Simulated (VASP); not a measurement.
CsSnI3, 5 atoms in the cell. Symmetry: P4/mmm, No. 123, tetragonal system. Conventional cell: a = 6.113 Å, b = 6.113 Å, c = 6.206 Å, α = 90.00°, β = 90.00°, γ = 90.00°. Cs (site symmetry 4/mmm) has 12 I at 4.32 to 4.36 Å and 8 Sn at 5.32 Å within 5.7 Å. Sn (site symmetry 4/mmm) has 6 I at 3.06 to 3.10 Å within 4.0 Å. Within 4.0 Å of I (site symmetry mmm) lie 2 Sn at 3.06 Å. I (site symmetry 4/mmm) has 2 Sn at 3.10 Å within 4.1 Å.  This cell differs from its parent crystal: strain -0.015 along x and y, +0.000 along z.

* Program: VASP 6.6.1
* Task: single point
* Functional: PBE
* Potentials or basis: VASP PAW PBE potentials, release 64 (Cs_sv, Sn_d, I)
* Cutoff: 520 eV
* k mesh: 6 × 6 × 6
* Occupations: gaussian, width 0.03 eV
* Spin: no spin polarisation
* Dipole correction: no
* Further INCAR settings: ALGO = Normal; EDIFF = 1e-06; NBANDS = 30

Potentials or basis: VASP PAW PBE potentials, release 64 (Cs_sv, Sn_d, I).

Launch:

```bash
$ cat potpaw_PBE.64/Cs_sv/POTCAR potpaw_PBE.64/Sn_d/POTCAR potpaw_PBE.64/I/POTCAR > POTCAR
$ mpirun -np 1 vasp_std > vasp.out
```

Hardware: 1 thread of Oxide Virtual Turin-like Processor, with other jobs on the host.

**Question.** Estimate the wall time of this run.

**Answer.** Wall time 4.4 min on 1 thread of Oxide Virtual Turin-like Processor (shared host), peak memory 0.45 GiB. Counts: scf iterations 15, k points 40.
